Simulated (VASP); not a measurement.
# MgZn2TeSe2 (I4/mmm) in VASP: further runs, part 2 of 2

VASP 6.6.1.

## 3. Single point, PBE

This run uses another cell than the first one, of 27.39 Å³/atom.

Input file INCAR:

```
ALGO = Normal
EDIFF = 1E-6
ENCUT = 600
GGA = PE
GGA_COMPAT = False
ISIF = 2
ISMEAR = 0
LASPH = True
LCHARG = False
LREAL = False
LWAVE = False
NBANDS = 31
NELM = 120
PREC = Accurate
SIGMA = 0.15
```

Input file KPOINTS:

```
k-points
0
Gamma
  3 3 3
```

Input file POSCAR:

```
MgZn2TeSe2
1.0
   -2.8229348427      2.8229348427      5.1549833271
    2.8229348427     -2.8229348427      5.1549833271
    2.8229348427      2.8229348427     -5.1549833271
Mg Zn Te Se
1 2 1 2
Direct
    0.0000000000      0.0000000000      0.0000000000
    0.5000000000      0.0000000000      0.5000000000
    0.0000000000      0.5000000000      0.5000000000
    0.5000000000      0.5000000000      0.0000000000
    0.2334917532      0.2334917532      0.0000000000
    0.7665082468      0.7665082468      0.0000000000
```

Potentials or basis: VASP PAW PBE potentials, release 64 (Mg, Zn, Te, Se).

The run is started by

```bash
$ cat potpaw_PBE.64/Mg/POTCAR potpaw_PBE.64/Zn/POTCAR potpaw_PBE.64/Te/POTCAR potpaw_PBE.64/Se/POTCAR > POTCAR
$ mpirun -np 1 vasp_std > vasp.out
```

OUTCAR:

```text
EDIFF = 1E-6
   ENCUT = 600
   GGA = PE
   ISIF = 2
   ISMEAR = 0
   LASPH = True
   LREAL = False
   NELM = 120
   PREC = Accurate

 ion  position               nearest neighbor table
   1  0.000  0.000  0.000-   5 2.41   6 2.41   2 2.82   3 2.82   3 2.82   2 2.82
   2  0.500  0.000  0.500-   1 2.82   4 2.82   4 2.82   1 2.82
   3  0.000  0.500  0.500-   1 2.82   4 2.82   1 2.82   4 2.82
   4  0.500  0.500  0.000-   5 2.75   6 2.75   2 2.82   3 2.82   2 2.82   3 2.82
   5  0.233  0.233  0.000-   1 2.41   4 2.75
   6  0.767  0.767  0.000-   1 2.41   4 2.75

  LATTYP: Found a body centered tetragonal cell.
 ALAT       =     5.6458696854
 C/A-ratio  =     1.8261077971

  Lattice vectors:

 A1 = (  -2.8229348427,   2.8229348427,   5.1549833271)
 A2 = (   2.8229348427,  -2.8229348427,   5.1549833271)
 A3 = (   2.8229348427,   2.8229348427,  -5.1549833271)

Analysis of symmetry for initial positions (statically):
=====================================================================
 Subroutine PRICEL returns:
 Original cell was already a primitive cell.

 Routine SETGRP: Setting up the symmetry group for a
 body centered tetragonal supercell.

 Subroutine GETGRP returns: Found 16 space group operations
 (whereof 16 operations were pure point group operations)
 out of a pool of 16 trial point group operations.

The static configuration has the point symmetry D_4h.

Analysis of symmetry for dynamics (positions and initial velocities):
=====================================================================
 Subroutine PRICEL returns:
 Original cell was already a primitive cell.

 Routine SETGRP: Setting up the symmetry group for a
 body centered tetragonal supercell.

 Subroutine GETGRP returns: Found 16 space group operations
 (whereof 16 operations were pure point group operations)
[... 110 lines left out ...]
     AMIX     =   0.40;   BMIX     =  1.00
     AMIX_MAG =   1.60;   BMIX_MAG =  1.00
  volume/ion in A,a.u.               =      27.39       184.81
  Fermi-wavevector in a.u.,A,eV,Ry     =   1.055187  1.994014 15.148991  1.113419
  Thomas-Fermi vector in A             =   2.190376
   LORBIT       =      0    0 simple, 1 ext, 2 COOP (PROOUT), +10 PAW based schemes
   GGA     = PE    functional components
   LHFCALC =     F    Hartree Fock is set to
   AEXX    =    0.0000 exact exchange contribution
   IVDW    =     0    specifies the selected vdW correction
   LEPSILON=     F    determine dielectric tensor
   LRPA    =     F    only Hartree local field effects (RPA)
 non-spin polarized calculation
 Gauss-broadening in eV      SIGMA  =   0.15
  energy-cutoff  :      600.00
  volume of cell :      164.32
 maximum number of plane-waves:      5521
 NGX is ok and might be reduce to    54

 number of electron      43.9999983 magnetization

 Free energy of the ion-electron system (eV)
  ---------------------------------------------------
  ext. energy  EPLUGINS =         0.00000000
  ---------------------------------------------------
  free energy    TOTEN  =       -12.85608326 eV

  energy without entropy =      -12.84218493  energy(sigma->0) =      -12.84913409

 E-fermi :   2.1908     XC(G=0):  -8.7449

 val. band max:        1.6953831736   @ k =  -0.3333  -0.3333   0.3333
 cond. band min:       2.3201106172   @ k =   0.3333   0.0000  -0.0000
 fundamental gap:      0.6247274436
 Fermi energy:         2.1908210720

 k-point     1 :       0.0000    0.0000    0.0000
  band No.  band energies     occupation
      1     -11.1154      2.00000
      2      -9.6846      2.00000
      3      -8.7999      2.00000
      4      -5.1897      2.00000
      5      -5.1629      2.00000
      6      -5.1378      2.00000
[... 193 lines left out ...]
     30       7.9552      0.00000
     31       7.9552      0.00000

------------------------ aborting loop because EDIFF is reached ----------------------------------------

  FORCE on cell =-STRESS in cart. coord.  units (eV):
  Direction    XX          YY          ZZ          XY          YZ          ZX
  --------------------------------------------------------------------------------------
  -------------------------------------------------------------------------------------
  Total        0.4407042      0.4407042     -0.1981467      0.0000000      0.0000000      0.0000000
  in kB        4.2970338      4.2970338     -1.9320061      0.0000000      0.0000000      0.0000000
  external PRESSURE =       2.2206872 kB  Pullay stress =       0.0000000 kB

 VOLUME and BASIS-vectors are now :
 -----------------------------------------------------------------------------
  energy-cutoff  :      600.00
  volume of cell :      164.32
      direct lattice vectors                 reciprocal lattice vectors
    -2.822934843  2.822934843  5.154983327     0.000000000  0.177120631  0.096993524
     2.822934843 -2.822934843  5.154983327     0.177120631  0.000000000  0.096993524
     2.822934843  2.822934843 -5.154983327     0.177120631  0.177120631  0.000000000

 POSITION                                       TOTAL-FORCE (eV/Angst)
 -----------------------------------------------------------------------------------
      0.00000      0.00000      0.00000         0.000000      0.000000     -0.000000
      0.00000      2.82293      0.00000         0.000000      0.000000     -0.000000
      2.82293      0.00000      0.00000         0.000000      0.000000     -0.000000
      0.00000      0.00000      5.15498         0.000000      0.000000     -0.000000
      0.00000      0.00000      2.40729        -0.000000     -0.000000     -0.052328
      0.00000      0.00000      7.90267         0.000000      0.000000      0.052328
 -----------------------------------------------------------------------------------
    total drift:                                0.000000      0.000000     -0.000000

  FREE ENERGIE OF THE ION-ELECTRON SYSTEM (eV)
  ---------------------------------------------------
  free  energy   TOTEN  =       -12.8560832619 eV

  energy  without entropy=      -12.8421849265  energy(sigma->0) =      -12.84913409
```

Run time: 66 s. Hardware: 1 thread of Intel Xeon 8481C, shared host; peak memory 0.42 GiB.

What came out:

```yaml
Free_energy: -12.8561 eV
Pressure: 0.2 GPa
Largest_force: 0.052 eV/Å
Band_gap_on_the_k_mesh: zero (bands 22 and 23 overlap by 0.78 eV)
```

Forces in eV/Å, atoms in the order of the input:
```
Mg   0.000  0.000  0.000
Zn   0.000  0.000  0.000
Zn   0.000  0.000  0.000
Te   0.000  0.000  0.000
Se   0.000  0.000 -0.052
Se   0.000  0.000  0.052
```

Caveat: the k points lie up to 0.42 Å⁻¹ apart, too coarse for converged energies and pressures of a metal; semilocal functionals underestimate gaps, and a narrow one can read as zero; spin-orbit coupling is left out, which moves the levels of the heavy elements.

## 4. Single point, PBE

This run uses another cell than the first one, of 26.99 Å³/atom.

Input file INCAR:

```
SYSTEM = MgZn2TeSe2
ALGO = Normal
EDIFF = 1E-6
ENCUT = 600
GGA = PE
GGA_COMPAT = .FALSE.
ISIF = 2
ISMEAR = 0
LASPH = .TRUE.
LCHARG = .FALSE.
LREAL = .FALSE.
LWAVE = .FALSE.
NBANDS = 31
NELM = 120
PREC = Accurate
SIGMA = 0.15
```

Input file KPOINTS:

```
k-points
0
G
  4 4 4
  0 0 0
```

Input file POSCAR:

```
MgZn2TeSe2
1.0
   -2.3609714425      2.3609714425      7.2627443845
    2.3609714425     -2.3609714425      7.2627443845
    2.3609714425      2.3609714425     -7.2627443845
Mg Zn Te Se
1 2 1 2
Direct
    0.0000000000      0.0000000000      0.0000000000
    0.3129095902      0.3129095902      0.0000000000
    0.6870904098      0.6870904098      0.0000000000
    0.5000000000      0.5000000000      0.0000000000
    0.7500000000      0.2500000000      0.5000000000
    0.2500000000      0.7500000000      0.5000000000
```

The run is started by

```bash
$ cat potpaw_PBE.64/Mg/POTCAR potpaw_PBE.64/Zn/POTCAR potpaw_PBE.64/Te/POTCAR potpaw_PBE.64/Se/POTCAR > POTCAR
$ mpirun -np 1 vasp_std > vasp.out
```

It took 3.6 min on 1 thread of Intel Xeon 8481C, shared host; peak memory 0.61 GiB.

Results (log left out):

| Property | Result |
| --- | --- |
| Free energy | -15.3745 eV |
| Pressure | 0.4 GPa |
| Largest force | 0.019 eV/Å |
| Band gap on the k mesh | zero (bands 22 and 23 overlap by 1.58 eV) |

Forces on the atoms (eV/Å):
```
Mg   0.000  0.000  0.000
Zn   0.000  0.000  0.019
Zn   0.000  0.000 -0.019
Te   0.000  0.000  0.000
Se   0.000  0.000  0.000
Se   0.000  0.000  0.000
```

Stress tensor (GPa, compression positive):
```
0.28 0.00 0.00
0.00 0.28 0.00
0.00 0.00 0.65
```

Levels at points of the mesh, in eV from the Fermi level:
| k point | band 20 | band 21 | band 22 | band 23 | band 24 | band 25 |
| --- | --- | --- | --- | --- | --- | --- |
| (0.00, 0.00, 0.00) | -1.07 | -0.96 | -0.75 | -0.75 | -0.16 | 0.53 |
| (0.50, 0.00, 0.00) | -2.57 | -1.51 | -1.47 | 1.96 | 1.97 | 2.32 |
| (0.50, 0.50, 0.00) | -1.88 | -1.23 | 0.70 | 0.70 | 1.55 | 2.40 |
| (0.50, 0.50, 0.50) | -1.28 | -0.91 | -0.88 | -0.88 | 0.56 | 2.34 |

Caveat: spin-orbit coupling is left out, which moves the levels of the heavy elements.

## 5. Summary

| cell | k mesh | gap on the mesh (eV) | pressure (GPa) | largest force (eV/Å) |
| --- | --- | --- | --- | --- |
| a = 8.007 Å, angles 145.6, 145.6, 49.4°, 6 atoms, atomic positions A | 4 × 4 × 4 | none | 0.1 | 0.01 |
| a = 6.520 Å, angles 128.7, 128.7, 75.5°, 6 atoms, atomic positions B | 3 × 3 × 3 | none | 0.2 | 0.05 |
| a = 7.993 Å, angles 145.6, 145.6, 49.4°, 6 atoms, atomic positions C | 4 × 4 × 4 | none | 0.4 | 0.02 |

Alike in all rows: task single point; level PBE; potentials or basis VASP PAW PBE potentials, release 64 (Mg, Zn, Te, Se); no spin polarisation; cutoff (eV) 600; smearing gaussian 0.15 eV.

Caveats: some runs use coarse meshes; spin-orbit coupling is left out, which moves the levels of the heavy elements; semilocal functionals underestimate gaps, and a narrow one can read as zero (at least some runs).

Total energies depend on the potentials used, so only differences within one code and one set of settings carry meaning.

The gap in the log of VASP goes by the Fermi energy; the results here count the filled bands.